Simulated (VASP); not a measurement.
# P in VASP: notebook, part 2 of 2

VASP 6.6.1. The steps go on from the part before.

## Step 6: Single point, PBE

This run uses another cell than the first one.

INCAR

```
SYSTEM = P
PREC = Accurate ; ENCUT = 520
EDIFF = 1E-6 ; ISMEAR = 0
SIGMA = 0.05 ; LREAL = .FALSE.
LASPH = .TRUE. ; NELM = 100
ALGO = Normal ; ISIF = 2
LWAVE = .FALSE. ; LCHARG = .FALSE.
LDIPOL = .TRUE. ; IDIPOL = 3
DIPOL = 0.5 0.5 0.500 ; GGA = PE
NBANDS = 42 ; KPAR = 2
```

KPOINTS

```
regular mesh
0
G
  10 8 1
  0 0 0
```

POSCAR

```
P
1.0
    3.3104324780      0.0000000000      0.0000000000
    0.0000000000      4.5577727481      0.0000000000
    0.0000000000      0.0000000000     35.4086952485
P
12
Direct
    0.5000000000      0.9137202409      0.3106581568
    0.0000000000      0.5862797591      0.3106581568
    0.5000000000      0.0862797591      0.3706225087
    0.0000000000      0.4137202409      0.3706225087
    0.0000000000      0.9137202409      0.4700178241
    0.5000000000      0.5862797591      0.4700178241
    0.0000000000      0.0862797591      0.5299821759
    0.5000000000      0.4137202409      0.5299821759
    0.5000000000      0.9137202409      0.6293774913
    0.0000000000      0.5862797591      0.6293774913
    0.5000000000      0.0862797591      0.6893418432
    0.0000000000      0.4137202409      0.6893418432
```

Potentials or basis: VASP PAW PBE potentials, release 64 (P).

The run is started by

```console
$ cat potpaw_PBE.64/P/POTCAR > POTCAR
$ mpirun -np 2 vasp_std > vasp.out
```

OUTCAR:

```text
SYSTEM = P
   PREC = Accurate
   ENCUT = 520
   EDIFF = 1E-6
   ISMEAR = 0
   LREAL = .FALSE.
   LASPH = .TRUE.
   NELM = 100
   ISIF = 2
   GGA = PE

 ion  position               nearest neighbor table
   1  0.500  0.914  0.311-   2 2.23   2 2.23   3 2.26
   2  0.000  0.586  0.311-   1 2.23   1 2.23   4 2.26
   3  0.500  0.086  0.371-   4 2.23   4 2.23   1 2.26
   4  0.000  0.414  0.371-   3 2.23   3 2.23   2 2.26
   5  0.000  0.914  0.470-   6 2.23   6 2.23   7 2.26
   6  0.500  0.586  0.470-   5 2.23   5 2.23   8 2.26
   7  0.000  0.086  0.530-   8 2.23   8 2.23   5 2.26
   8  0.500  0.414  0.530-   7 2.23   7 2.23   6 2.26
   9  0.500  0.914  0.629-  10 2.23  10 2.23  11 2.26
  10  0.000  0.586  0.629-   9 2.23   9 2.23  12 2.26
  11  0.500  0.086  0.689-  12 2.23  12 2.23   9 2.26
  12  0.000  0.414  0.689-  11 2.23  11 2.23  10 2.26

  LATTYP: Found a simple orthorhombic cell.
 ALAT       =     3.3104324780
 B/A-ratio  =     1.3767907300
 C/A-ratio  =    10.6960934814

  Lattice vectors:

 A1 = (   3.3104324780,   0.0000000000,   0.0000000000)
 A2 = (   0.0000000000,   4.5577727481,   0.0000000000)
 A3 = (   0.0000000000,   0.0000000000,  35.4086952485)

Analysis of symmetry for initial positions (statically):
=====================================================================
 Subroutine PRICEL returns:
 Original cell was already a primitive cell.

 Routine SETGRP: Setting up the symmetry group for a
 simple orthorhombic supercell.

 Subroutine GETGRP returns: Found  8 space group operations
 (whereof  4 operations were pure point group operations)
 out of a pool of  8 trial point group operations.

[... 167 lines left out ...]
 non-spin polarized calculation
 Gauss-broadening in eV      SIGMA  =   0.05
  energy-cutoff  :      520.00
  volume of cell :      534.25
 maximum number of plane-waves:     14458
 NGX is ok and might be reduce to    28

 dipolmoment           0.000000      0.000000     -0.000000 electrons x Angstroem

 number of electron      59.9999999 magnetization

 dipolmoment           0.000000      0.000000      0.000000 electrons x Angstroem

 Free energy of the ion-electron system (eV)
  ---------------------------------------------------
  ext. energy  EPLUGINS =         0.00000000
  ---------------------------------------------------
  free energy    TOTEN  =       -64.48894575 eV

  energy without entropy =      -64.48894575  energy(sigma->0) =      -64.48894575

 E-fermi :   0.2292     XC(G=0):  -4.6858

 val. band max:        0.0294875432   @ k =   0.0000   0.0000   0.0000
 cond. band min:       0.4275076358   @ k =   0.0000   0.0000   0.0000
 fundamental gap:      0.3980200927
 Fermi energy:         0.2292438435

 k-point     1 :       0.0000    0.0000    0.0000
  band No.  band energies     occupation
      1     -15.2693      2.00000
      2     -15.2204      2.00000
      3     -15.1933      2.00000
      4     -12.8380      2.00000
      5     -12.7372      2.00000
      6     -12.6608      2.00000
[... 1069 lines left out ...]
     41       3.1888      0.00000
     42       3.1888      0.00000

 [... further k-points ...]

------------------------ aborting loop because EDIFF is reached ----------------------------------------

 vacuum level on the upper side and lower side of the slab       (xc-potential included)        -0.015        -0.015

  FORCE on cell =-STRESS in cart. coord.  units (eV):
  Direction    XX          YY          ZZ          XY          YZ          ZX
  --------------------------------------------------------------------------------------
  -------------------------------------------------------------------------------------
  Total       -0.5130082     -0.3381571     -0.7097509      0.0000000      0.0000000      0.0000000
  in kB       -1.5384647     -1.0141024     -2.1284782      0.0000000      0.0000000      0.0000000
  external PRESSURE =      -1.5603485 kB  Pullay stress =       0.0000000 kB

 VOLUME and BASIS-vectors are now :
 -----------------------------------------------------------------------------
  energy-cutoff  :      520.00
  volume of cell :      534.25
      direct lattice vectors                 reciprocal lattice vectors
     3.310432478  0.000000000  0.000000000     0.302075335  0.000000000  0.000000000
     0.000000000  4.557772748  0.000000000     0.000000000  0.219405410  0.000000000
     0.000000000  0.000000000 35.408695249     0.000000000  0.000000000  0.028241651

 POSITION                                       TOTAL-FORCE (eV/Angst)
 -----------------------------------------------------------------------------------
      1.65522      4.16453     11.00000        -0.000000     -0.069385      0.059825
      0.00000      2.67213     11.00000         0.000000      0.069385      0.059825
      1.65522      0.39324     13.12326         0.000000      0.037034     -0.059639
      0.00000      1.88564     13.12326        -0.000000     -0.037034     -0.059639
      0.00000      4.16453     16.64272        -0.000000     -0.040382      0.038027
      1.65522      2.67213     16.64272        -0.000000      0.040382      0.038027
      0.00000      0.39324     18.76598         0.000000      0.040382     -0.038027
      1.65522      1.88564     18.76598        -0.000000     -0.040382     -0.038027
      1.65522      4.16453     22.28544        -0.000000     -0.037034      0.059639
      0.00000      2.67213     22.28544         0.000000      0.037034      0.059639
      1.65522      0.39324     24.40870        -0.000000      0.069385     -0.059825
      0.00000      1.88564     24.40870        -0.000000     -0.069385     -0.059825
 -----------------------------------------------------------------------------------
    total drift:                               -0.000000     -0.000000      0.000000

  FREE ENERGIE OF THE ION-ELECTRON SYSTEM (eV)
  ---------------------------------------------------
  free  energy   TOTEN  =       -64.4889457519 eV

  energy  without entropy=      -64.4889457518  energy(sigma->0) =      -64.48894575

 vacuum level on the upper side and lower side of the slab         4.682         4.682
```

OSZICAR:

```text
N       E                     dE             d eps       ncg     rms          rms(c)
DAV:   1     0.379154482626E+03    0.37915E+03   -0.21264E+04  2520   0.109E+03
DAV:   2    -0.192772714065E+02   -0.39843E+03   -0.38420E+03  3578   0.205E+02
DAV:   3    -0.634134855875E+02   -0.44136E+02   -0.43468E+02  3006   0.705E+01
[... 15 lines left out ...]
DAV:  19    -0.644889294053E+02   -0.12308E-04   -0.35569E-07  2054   0.200E-03    0.265E-03
DAV:  20    -0.644889366834E+02   -0.72781E-05   -0.91488E-08  1760   0.930E-04    0.159E-03
DAV:  21    -0.644889430445E+02   -0.63611E-05   -0.14740E-07  1972   0.832E-04    0.111E-03
DAV:  22    -0.644889447754E+02   -0.17309E-05   -0.32171E-08  1726   0.452E-04    0.174E-04
DAV:  23    -0.644889457519E+02   -0.97648E-06   -0.18776E-08  1656   0.294E-04
   1 F= -.64488946E+02 E0= -.64488946E+02  d E =-.935844E-10
```

stdout:

```text
POSCAR found type information on POSCAR P
 POSCAR found :  1 types and      12 ions
 scaLAPACK will be used
 LDA part: xc-table for (Slater+PW92), standard interpolation
 POSCAR, INCAR and KPOINTS ok, starting setup
 FFT: planning ... GRIDC
 FFT: planning ... GRID_SOFT
 FFT: planning ... GRID
 WAVECAR not read
 entering main loop
```

Run time: 7 min. Hardware: 2 MPI ranks of Intel Xeon 6975P-C (Granite Rapids), shared host; peak memory 0.8 GiB.

Results:

```yaml
Free_energy: -64.4889 eV
Largest_force: 0.092 eV/Å
Band_gap_on_the_k_mesh: 0.40 eV
```

Forces in eV/Å, atoms in the order of the input:
```
P    0.000 -0.069  0.060
P    0.000  0.069  0.060
P    0.000  0.037 -0.060
P    0.000 -0.037 -0.060
P    0.000 -0.040  0.038
P    0.000  0.040  0.038
P    0.000  0.040 -0.038
P    0.000 -0.040 -0.038
P    0.000 -0.037  0.060
P    0.000  0.037  0.060
P    0.000  0.069 -0.060
P    0.000 -0.069 -0.060
```

Levels at points of the mesh, in eV from the valence-band top:
| k point | band 27 | band 28 | band 29 | band 30 | band 31 | band 32 | band 33 | band 34 |
| --- | --- | --- | --- | --- | --- | --- | --- | --- |
| (0.00, 0.00, 0.00) | -1.70 | -0.70 | -0.34 | 0.00 | 0.40 | 0.72 | 0.89 | 1.23 |
| (0.50, 0.00, 0.00) | -2.30 | -2.30 | -2.14 | -2.14 | 0.84 | 0.84 | 0.95 | 0.95 |
| (0.00, 0.50, 0.00) | -1.44 | -1.44 | -1.37 | -1.37 | 1.73 | 1.73 | 1.75 | 1.75 |
| (0.50, 0.50, 0.00) | -1.56 | -1.56 | -1.53 | -1.53 | 2.03 | 2.03 | 2.07 | 2.07 |

## Step 7: The runs side by side

| cell | electric field (eV/Å) | gap on the mesh (eV) | largest force (eV/Å) |
| --- | --- | --- | --- |
| a = 3.310, b = 4.558, c = 28.409 Å, 12 atoms, atomic positions A | - | 0.40 | 0.09 |
| a = 3.310, b = 4.558, c = 28.409 Å, 12 atoms, atomic positions B | - | 0.40 | 0.06 |
| a = 3.310, b = 4.558, c = 28.409 Å, 12 atoms, atomic positions A | 0.3 eV/Å | 0.14 | 0.09 |
| a = 3.310, b = 4.558, c = 35.409 Å, 12 atoms, atomic positions A | - | 0.40 | 0.09 |

Alike in all rows: task single point; level PBE; potentials or basis VASP PAW PBE potentials, release 64 (P); no spin polarisation; k mesh 10 × 8 × 1; cutoff (eV) 520; smearing gaussian 0.05 eV.

Total energies depend on the potentials used, so only differences within one code and one set of settings carry meaning.
